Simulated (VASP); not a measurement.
# SiC (P6_3mc) in VASP: a series of runs

Runs on SiC. Level: LDA. Tasks: single point, relaxation of cell and atoms.

All numbers are computed with VASP 6.6.1; they aren't measurements. Logs are shortened: lines on timing, memory, paths and dates and some standing lists are left out, and cuts for length are marked.

## Step 1: The cell of the first run

The structure is hexagonal, space group P6_3mc (No. 186). The conventional cell has a = 3.056 Å, b = 3.056 Å, c = 5.016 Å, α = 90.00°, β = 90.00°, γ = 120.00°. Within 2.5 Å of Si (site symmetry 3m) lie 4 C at 1.87 to 1.89 Å. Within 2.5 Å of C (site symmetry 3m) lie 4 Si at 1.87 to 1.89 Å.

## Step 2: Single point, LDA

INCAR

```
ALGO = Normal ; EDIFF = 1E-6
ENCUT = 600 ; GGA = CA
GGA_COMPAT = F ; ISIF = 2
ISMEAR = 0 ; LASPH = T
LCHARG = F ; LREAL = F
LWAVE = F ; NBANDS = 16
NELM = 120 ; PREC = Accurate
SIGMA = 0.02
```

KPOINTS

```
k-points
0
Gamma
  12 12 6
```

POSCAR

```
SiC
1.0
    3.0563617583      0.0000000000      0.0000000000
   -1.5281808791      2.6468869258      0.0000000000
    0.0000000000      0.0000000000      5.0159155086
Si C
2 2
Direct
    0.3333333333      0.6666666667      0.0010956160
    0.6666666667      0.3333333333      0.5010956160
    0.3333333333      0.6666666667      0.3769043840
    0.6666666667      0.3333333333      0.8769043840
```

Potentials or basis: VASP PAW LDA potentials, release 64 (Si, C).

Command:

```
cat potpaw_LDA.64/Si/POTCAR potpaw_LDA.64/C/POTCAR > POTCAR
mpirun -np 1 vasp_std > vasp.out
```

OUTCAR:

```text
EDIFF = 1E-6
   ENCUT = 600
   GGA = CA
   ISIF = 2
   ISMEAR = 0
   LASPH = T
   LREAL = F
   NELM = 120
   PREC = Accurate

 ion  position               nearest neighbor table
   1  0.333  0.667  0.001-   4 1.87   4 1.87   4 1.87   3 1.89   2 3.07   2 3.07   2 3.07   2 3.07
                             2 3.07   2 3.07
   2  0.667  0.333  0.501-   3 1.87   3 1.87   3 1.87   4 1.89   1 3.07   1 3.07   1 3.07   1 3.07
                             1 3.07   1 3.07
   3  0.333  0.667  0.377-   2 1.87   2 1.87   2 1.87   1 1.89
   4  0.667  0.333  0.877-   1 1.87   1 1.87   1 1.87   2 1.89

  LATTYP: Found a hexagonal cell.
 ALAT       =     3.0563617583
 C/A-ratio  =     1.6411393367

  Lattice vectors:

 A1 = (   3.0563617583,   0.0000000000,   0.0000000000)
 A2 = (  -1.5281808791,   2.6468869258,   0.0000000000)
 A3 = (   0.0000000000,   0.0000000000,   5.0159155086)

Analysis of symmetry for initial positions (statically):
=====================================================================
 Subroutine PRICEL returns:
 Original cell was already a primitive cell.

 Routine SETGRP: Setting up the symmetry group for a
 hexagonal supercell.

 Subroutine GETGRP returns: Found 12 space group operations
 (whereof  6 operations were pure point group operations)
 out of a pool of 24 trial point group operations.

The static configuration has the point symmetry C_3v.
 The point group associated with its full space group is C_6v.

Analysis of symmetry for dynamics (positions and initial velocities):
=====================================================================
 Subroutine PRICEL returns:
 Original cell was already a primitive cell.

 Routine SETGRP: Setting up the symmetry group for a
 hexagonal supercell.

 Subroutine GETGRP returns: Found 12 space group operations
 (whereof  6 operations were pure point group operations)
 out of a pool of 24 trial point group operations.

The dynamic configuration has the point symmetry C_3v.
 The point group associated with its full space group is C_6v.

 Subroutine INISYM returns: Found 12 space group operations
 (whereof  6 operations are pure point group operations),
 and found     1 'primitive' translations

[... 94 lines left out ...]
   LSORBIT =      F    spin-orbit coupling
   LASPH  =      T    aspherical Exc in radial PAW
   ENCUT  =  600.0 eV  44.10 Ry    6.64 a.u.   6.10  6.10 10.02*2*pi/ulx,y,z
   NELM   =    120;   NELMIN=  2; NELMDL= -5     # of ELM steps
   EDIFF  = 0.1E-05   stopping-criterion for ELM
   LREAL  =      F    real-space projection
   EDIFFG = 0.1E-04   stopping-criterion for IOM
   NSW    =      0    number of steps for IOM
   IBRION =     -1    ionic relax: 0-MD 1-quasi-New 2-CG
   NFREE  =      0    steps in history (QN), initial steepest desc. (CG)
   ISIF   =      2    stress and relaxation
   ISYM   =      2    0-nonsym 1-usesym 2-fastsym
   POTIM  = 0.5000    time-step for ionic-motion
   TEBEG  =    0.0;   TEEND  =   0.0 temperature during run
   PSTRESS=    0.0 pullay stress
   NELECT =      16.0000    total number of electrons
   NUPDOWN=      -1.0000    fix difference up-down
   EMIN   =  10.00;   EMAX   =-10.00  energy-range for DOS
   EFERMI =   0.00;   METHOD = LEGACY
   ISMEAR =     0;   SIGMA  =   0.02  broadening in eV -4-tet -1-fermi 0-gaus
   EFERMI_NEDOS =   21; number of points for ismear=-14 and -15
   IALGO  =     38    algorithm
   IMIX   =      4    mixing-type and parameters
     AMIX     =   0.40;   BMIX     =  1.00
     AMIX_MAG =   1.60;   BMIX_MAG =  1.00
  volume/ion in A,a.u.               =      10.14        68.46
  Fermi-wavevector in a.u.,A,eV,Ry     =   1.200470  2.268560 19.607745  1.441129
  Thomas-Fermi vector in A             =   2.336305
   LORBIT       =      0    0 simple, 1 ext, 2 COOP (PROOUT), +10 PAW based schemes
   GGA     = CA    functional components
   LHFCALC =     F    Hartree Fock is set to
   AEXX    =    0.0000 exact exchange contribution
   IVDW    =     0    specifies the selected vdW correction
   LEPSILON=     F    determine dielectric tensor
   LRPA    =     F    only Hartree local field effects (RPA)
 non-spin polarized calculation
 Gauss-broadening in eV      SIGMA  =   0.02
  energy-cutoff  :      600.00
  volume of cell :       40.58
 maximum number of plane-waves:      1377
   NGX = 13   NGY = 13   NGZ = 21

 number of electron      15.9999999 magnetization

 Free energy of the ion-electron system (eV)
  ---------------------------------------------------
  ext. energy  EPLUGINS =         0.00000000
  ---------------------------------------------------
  free energy    TOTEN  =       -33.28017070 eV

  energy without entropy =      -33.28017070  energy(sigma->0) =      -33.28017070

 E-fermi :   8.5240     XC(G=0): -11.6328

 val. band max:        8.4342055855   @ k =   0.0000   0.0000   0.0000
 cond. band min:      10.5500553248   @ k =   0.3333   0.3333   0.0000
 fundamental gap:      2.1158497393
 Fermi energy:         8.5240235047

 k-point     1 :       0.0000    0.0000    0.0000
  band No.  band energies     occupation
      1      -7.1989      2.00000
      2      -3.5091      2.00000
      3      -0.3940      2.00000
      4       7.1091      2.00000
      5       7.1091      2.00000
      6       8.3194      2.00000
[... 433 lines left out ...]
      3       1.0618      2.00000
      4       2.6970      2.00000
      5       3.6564      2.00000
      6       5.5477      2.00000
[... 8 lines left out ...]
     15      19.8019      0.00000
     16      20.5073      0.00000

 [... further k-points ...]

------------------------ aborting loop because EDIFF is reached ----------------------------------------

  FORCE on cell =-STRESS in cart. coord.  units (eV):
  Direction    XX          YY          ZZ          XY          YZ          ZX
  --------------------------------------------------------------------------------------
  -------------------------------------------------------------------------------------
  Total        0.0584596      0.0584596      0.0639178      0.0000000      0.0000000      0.0000000
  in kB        2.3082132      2.3082132      2.5237257      0.0000000      0.0000000      0.0000000
  external PRESSURE =       2.3800507 kB  Pullay stress =       0.0000000 kB

 VOLUME and BASIS-vectors are now :
 -----------------------------------------------------------------------------
  energy-cutoff  :      600.00
  volume of cell :       40.58
      direct lattice vectors                 reciprocal lattice vectors
     3.056361758  0.000000000  0.000000000     0.327186400  0.188901156  0.000000000
    -1.528180879  2.646886926  0.000000000     0.000000000  0.377802312  0.000000000
     0.000000000  0.000000000  5.015915509     0.000000000  0.000000000  0.199365400

 POSITION                                       TOTAL-FORCE (eV/Angst)
 -----------------------------------------------------------------------------------
     -0.00000      1.76459      0.00550         0.000000      0.000000      0.000381
      1.52818      0.88230      2.51345        -0.000000     -0.000000      0.000381
     -0.00000      1.76459      1.89052        -0.000000      0.000000     -0.000381
      1.52818      0.88230      4.39848         0.000000      0.000000     -0.000381
 -----------------------------------------------------------------------------------
    total drift:                               -0.000000      0.000000     -0.000074

  FREE ENERGIE OF THE ION-ELECTRON SYSTEM (eV)
  ---------------------------------------------------
  free  energy   TOTEN  =       -33.2801707005 eV

  energy  without entropy=      -33.2801707005  energy(sigma->0) =      -33.28017070
```

stdout:

```text
POSCAR found type information on POSCAR SiC
 POSCAR found :  2 types and       4 ions
 scaLAPACK will be used
 LDA part: xc-table for (Slater(with rela. corr.)+CA(PZ))
 , standard interpolation
 POSCAR, INCAR and KPOINTS ok, starting setup
 FFT: planning ... GRIDC
 FFT: planning ... GRID_SOFT
 FFT: planning ... GRID
 WAVECAR not read
 entering main loop
```

It took 44 s on 1 thread of Intel Xeon 8481C, shared host; peak memory 0.17 GiB.

What came out:

```
Free energy            : -33.2802 eV
Pressure               : 0.2 GPa
Band gap on the k mesh : 2.12 eV (least direct gap 3.91 eV)
```

A k mesh can miss the band edges.

## Step 3: Single point, LDA

INCAR

```
SYSTEM = SiC
PREC = Accurate
ENCUT = 600
EDIFF = 1E-6
ISMEAR = 0
SIGMA = 0.02
LREAL = .False.
LASPH = .True.
NELM = 120
ALGO = Normal
ISIF = 2
LWAVE = .False.
LCHARG = .False.
GGA = CA
NBANDS = 16
GGA_COMPAT = .False.
```

KPOINTS

```
regular mesh
0
Gamma
  12 12 6
  0 0 0
```

POSCAR is that of step 2.

Potentials or basis: VASP PAW LDA potentials, release 64 (Si, C).

Command:

```
cat potpaw_LDA.64/Si/POTCAR potpaw_LDA.64/C/POTCAR > POTCAR
mpirun -np 1 vasp_std > vasp.out
```

OUTCAR:

```text
SYSTEM = SiC
   PREC = Accurate
   ENCUT = 600
   EDIFF = 1E-6
   ISMEAR = 0
   LREAL = .False.
   LASPH = .True.
   NELM = 120
   ISIF = 2
   GGA = CA

 ion  position               nearest neighbor table
   1  0.333  0.667  0.001-   4 1.87   4 1.87   4 1.87   3 1.89   2 3.07   2 3.07   2 3.07   2 3.07
                             2 3.07   2 3.07
   2  0.667  0.333  0.501-   3 1.87   3 1.87   3 1.87   4 1.89   1 3.07   1 3.07   1 3.07   1 3.07
                             1 3.07   1 3.07
   3  0.333  0.667  0.377-   2 1.87   2 1.87   2 1.87   1 1.89
   4  0.667  0.333  0.877-   1 1.87   1 1.87   1 1.87   2 1.89

[... 660 lines left out ...]
  -------------------------------------------------------------------------------------
  Total        0.0584596      0.0584596      0.0639178      0.0000000      0.0000000      0.0000000
  in kB        2.3082132      2.3082132      2.5237257      0.0000000      0.0000000      0.0000000
  external PRESSURE =       2.3800507 kB  Pullay stress =       0.0000000 kB

 VOLUME and BASIS-vectors are now :
 -----------------------------------------------------------------------------
  energy-cutoff  :      600.00
  volume of cell :       40.58
      direct lattice vectors                 reciprocal lattice vectors
     3.056361758  0.000000000  0.000000000     0.327186400  0.188901156  0.000000000
    -1.528180879  2.646886926  0.000000000     0.000000000  0.377802312  0.000000000
     0.000000000  0.000000000  5.015915509     0.000000000  0.000000000  0.199365400

 POSITION                                       TOTAL-FORCE (eV/Angst)
 -----------------------------------------------------------------------------------
     -0.00000      1.76459      0.00550         0.000000      0.000000      0.000381
      1.52818      0.88230      2.51345        -0.000000     -0.000000      0.000381
     -0.00000      1.76459      1.89052        -0.000000      0.000000     -0.000381
      1.52818      0.88230      4.39848         0.000000      0.000000     -0.000381
 -----------------------------------------------------------------------------------
    total drift:                               -0.000000      0.000000     -0.000074

  FREE ENERGIE OF THE ION-ELECTRON SYSTEM (eV)
  ---------------------------------------------------
  free  energy   TOTEN  =       -33.2801707005 eV

  energy  without entropy=      -33.2801707005  energy(sigma->0) =      -33.28017070
```

OSZICAR:

```text
N       E                     dE             d eps       ncg     rms          rms(c)
DAV:   1     0.252260391990E+02    0.25226E+02   -0.78009E+03  2432   0.101E+03
DAV:   2    -0.347507241676E+02   -0.59977E+02   -0.54479E+02  3400   0.165E+02
DAV:   3    -0.374628336584E+02   -0.27121E+01   -0.26996E+01  3248   0.320E+01
DAV:   4    -0.374843347942E+02   -0.21501E-01   -0.21497E-01  2984   0.356E+00
DAV:   5    -0.374845536223E+02   -0.21883E-03   -0.21883E-03  3112   0.337E-01    0.131E+01
DAV:   6    -0.334377834334E+02    0.40468E+01   -0.71903E+00  3088   0.165E+01    0.604E+00
DAV:   7    -0.333262449158E+02    0.11154E+00   -0.12315E+00  3480   0.649E+00    0.248E+00
DAV:   8    -0.332859640079E+02    0.40281E-01   -0.64829E-02  2760   0.154E+00    0.714E-01
DAV:   9    -0.332800994298E+02    0.58646E-02   -0.82932E-03  3136   0.625E-01    0.111E-01
DAV:  10    -0.332801655385E+02   -0.66109E-04   -0.60140E-04  2872   0.152E-01    0.614E-02
DAV:  11    -0.332801714494E+02   -0.59109E-05   -0.19457E-05  3304   0.326E-02    0.172E-02
DAV:  12    -0.332801707005E+02    0.74888E-06   -0.54843E-06  2976   0.143E-02
   1 F= -.33280171E+02 E0= -.33280171E+02  d E =-.455001E-13
```

It took 46 s on 1 thread of Intel Xeon 8481C, shared host; peak memory 0.17 GiB.

Results:

* Free energy: -33.2802 eV
* Pressure: 0.2 GPa
* Band gap on the k mesh: 2.12 eV (least direct gap 3.91 eV)

A k mesh can miss the band edges.

## Step 4: Relaxation of cell and atoms, LDA

This run uses another cell than the first one, of 10.31 Å³/atom.

INCAR

```
SYSTEM = SiC
  PREC = Accurate
  ENCUT = 600
  EDIFF = 1E-7
  ISMEAR = 0
  SIGMA = 0.02
  LREAL = .False.
  LASPH = .True.
  NELM = 120
  ALGO = Normal
  ISIF = 3
  LWAVE = .False.
  LCHARG = .False.
  IBRION = 2
  NSW = 100
  EDIFFG = -0.002
  GGA_COMPAT = .False.
  NELMIN = 4
```

KPOINTS is that of step 3.

POSCAR

```
SiC
1.0
    3.0865822896      0.0000000000      0.0000000000
   -1.5432911448      2.6730586736      0.0000000000
    0.0000000000      0.0000000000      5.0002633091
Si C
2 2
Direct
    0.3333333333      0.6666666667      0.0000000000
    0.6666666667      0.3333333333      0.5000000000
    0.3333333333      0.6666666667      0.3780000000
    0.6666666667      0.3333333333      0.8780000000
```

Potentials or basis: VASP PAW LDA potentials, release 64 (Si, C).

Command:

```
cat potpaw_LDA.64/Si/POTCAR potpaw_LDA.64/C/POTCAR > POTCAR
mpirun -np 1 vasp_std > vasp.out
```

OUTCAR:

```text
SYSTEM = SiC
   PREC = Accurate
   ENCUT = 600
   EDIFF = 1E-7
   ISMEAR = 0
   LREAL = .False.
   LASPH = .True.
   NELM = 120
   ISIF = 3
   IBRION = 2
   NSW = 100
   EDIFFG = -0.002
   NELMIN = 4

 ion  position               nearest neighbor table
   1  0.333  0.667  0.000-   4 1.88   4 1.88   4 1.88   3 1.89   2 3.07   2 3.07   2 3.07   2 3.07
                             2 3.07   2 3.07
   2  0.667  0.333  0.500-   3 1.88   3 1.88   3 1.88   4 1.89   1 3.07   1 3.07   1 3.07   1 3.07
                             1 3.07   1 3.07
   3  0.333  0.667  0.378-   2 1.88   2 1.88   2 1.88   1 1.89
   4  0.667  0.333  0.878-   1 1.88   1 1.88   1 1.88   2 1.89

  LATTYP: Found a hexagonal cell.
 ALAT       =     3.0865822896
 C/A-ratio  =     1.6200000000

  Lattice vectors:

 A1 = (   3.0865822896,   0.0000000000,   0.0000000000)
 A2 = (  -1.5432911448,   2.6730586736,   0.0000000000)
[... 435 lines left out ...]
      5       7.0965      2.00000
      6       8.3056      2.00000
      7       8.4207      2.00000
      8       8.4207      2.00000
      9      13.3379      0.00000
     10      14.8310      0.00000
     11      15.0829      0.00000
     12      15.0829      0.00000
[... 331 lines left out ...]
 k-point    24 :       0.3333    0.0000    0.1667
  band No.  band energies     occupation
      1      -5.1853      2.00000
      2      -2.5357      2.00000
      3       1.0521      2.00000
      4       2.6883      2.00000
      5       3.6448      2.00000
      6       5.5368      2.00000
      7       6.7940      2.00000
      8       7.3095      2.00000
      9      11.7596      0.00000
     10      12.8667      0.00000
     11      15.2716      0.00000
     12      16.2503      0.00000

 [... further k-points ...]

------------------------ aborting loop because EDIFF is reached ----------------------------------------

  FORCE on cell =-STRESS in cart. coord.  units (eV):
  Direction    XX          YY          ZZ          XY          YZ          ZX
  --------------------------------------------------------------------------------------
  -------------------------------------------------------------------------------------
  Total       -0.0007988     -0.0007988     -0.0007548      0.0000000      0.0000000     -0.0000000
  in kB       -0.0315062     -0.0315062     -0.0297715      0.0000000      0.0000000     -0.0000000
  external PRESSURE =      -0.0309280 kB  Pullay stress =       0.0000000 kB
[... 19 lines left out ...]
  FREE ENERGIE OF THE ION-ELECTRON SYSTEM (eV)
  ---------------------------------------------------
  free  energy   TOTEN  =       -33.2810628300 eV

  energy  without entropy=      -33.2810628300  energy(sigma->0) =      -33.28106283

 reached required accuracy - stopping structural energy minimisation
```

OSZICAR:

```text
N       E                     dE             d eps       ncg     rms          rms(c)
DAV:   1     0.392932660136E+02    0.39293E+02   -0.81476E+03  1824   0.135E+03
DAV:   2    -0.339815476431E+02   -0.73275E+02   -0.67139E+02  2664   0.200E+02
[... 52 lines left out ...]
   6 F= -.33281048E+02 E0= -.33281048E+02  d E =-.307055E-05
       N       E                     dE             d eps       ncg     rms          rms(c)
DAV:   1    -0.332810724059E+02   -0.24491E-04   -0.60692E-04  2192   0.209E-01    0.185E-02
DAV:   2    -0.332810662146E+02    0.61912E-05   -0.22065E-05  2292   0.427E-02    0.932E-03
DAV:   3    -0.332810628034E+02    0.34113E-05   -0.67206E-06  2292   0.221E-02    0.162E-03
DAV:   4    -0.332810628300E+02   -0.26605E-07   -0.88766E-07  2104   0.712E-03
   7 F= -.33281063E+02 E0= -.33281063E+02  d E =-.180343E-04
```

CONTCAR:

```text
SiC
   1.00000000000000
     3.0574063921093719    0.0000000000000000   -0.0000000000000000
    -1.5287031960546860    2.6477916051967418    0.0000000000000000
     0.0000000000000000    0.0000000000000000    5.0179176583938405
  Si              C
     2     2
Direct
     0.3333333332999970    0.6666666667000030    0.0010996011353507
     0.6666666667000030    0.3333333332999970    0.5010996011353507
     0.3333333332999970    0.6666666667000030    0.3769003988646494
     0.6666666667000030    0.3333333332999970    0.8769003988646494

  0.00000000E+00  0.00000000E+00  0.00000000E+00
  0.00000000E+00  0.00000000E+00  0.00000000E+00
  0.00000000E+00  0.00000000E+00  0.00000000E+00
  0.00000000E+00  0.00000000E+00  0.00000000E+00
```

Wall time 3.8 min (1 thread of Intel Xeon 8481C, shared host); peak memory 0.18 GiB.

What came out:

- Free energy: -33.2811 eV
- Relaxed volume: 10.16 Å³/atom
- Relaxed cell: a = 3.057 Å, b = 3.057 Å, c = 5.018 Å, α = 90.00°, β = 90.00°, γ = 120.00°
- Space group after relaxing (to 0.1 Å): P6_3mc (No. 186)
- Energy gained by relaxing: 3.6 meV/atom
- Ionic steps: 7
- Pressure after relaxing: 0.0 GPa
- Band gap on the k mesh: 2.12 eV (least direct gap 3.91 eV)

Step by step:
| step | energy change (eV) | largest force (eV/Å) | pressure (GPa) | volume (Å³) |
| --- | --- | --- | --- | --- |
| 1 | 0.0000 | 0.0681 | -3.48 | 41.26 |
| 2 | -0.0030 | 0.1508 | 4.13 | 39.93 |
| 3 | -0.0134 | 0.1071 | 0.44 | 40.54 |
| 4 | -0.0144 | 0.0398 | -0.02 | 40.63 |
| 5 | -0.0145 | 0.0100 | 0.07 | 40.61 |
| 6 | -0.0145 | 0.0090 | -0.07 | 40.63 |
| 7 | -0.0145 | 0.0001 | 0.00 | 40.62 |

Final structure:
```xyz
4
Lattice="3.0574 0.0000 0.0000 -1.5287 2.6478 0.0000 0.0000 0.0000 5.0179" Properties=species:S:1:pos:R:3 pbc="T T T"
Si    0.0000    1.7652    0.0055
Si    1.5287    0.8826    2.5145
C     0.0000    1.7652    1.8913
C     1.5287    0.8826    4.4002
```

Levels at points of the mesh, in eV from the valence-band top:
```csv
k point,band 4,band 5,band 6,band 7,band 8,band 9,band 10,band 11,band 12
"(0.00, 0.00, 0.00)",-1.32,-1.32,-0.12,0.00,0.00,4.92,6.41,6.66,6.66
"(0.50, 0.00, 0.00)",-6.32,-5.51,-3.37,-3.36,-1.20,2.71,4.16,6.95,7.11
"(0.00, 0.00, 0.50)",-4.45,-0.72,-0.72,-0.72,-0.72,5.99,5.99,7.34,7.34
"(0.50, 0.00, 0.50)",-8.36,-2.47,-2.47,-2.35,-2.35,3.25,3.25,5.23,5.23
```
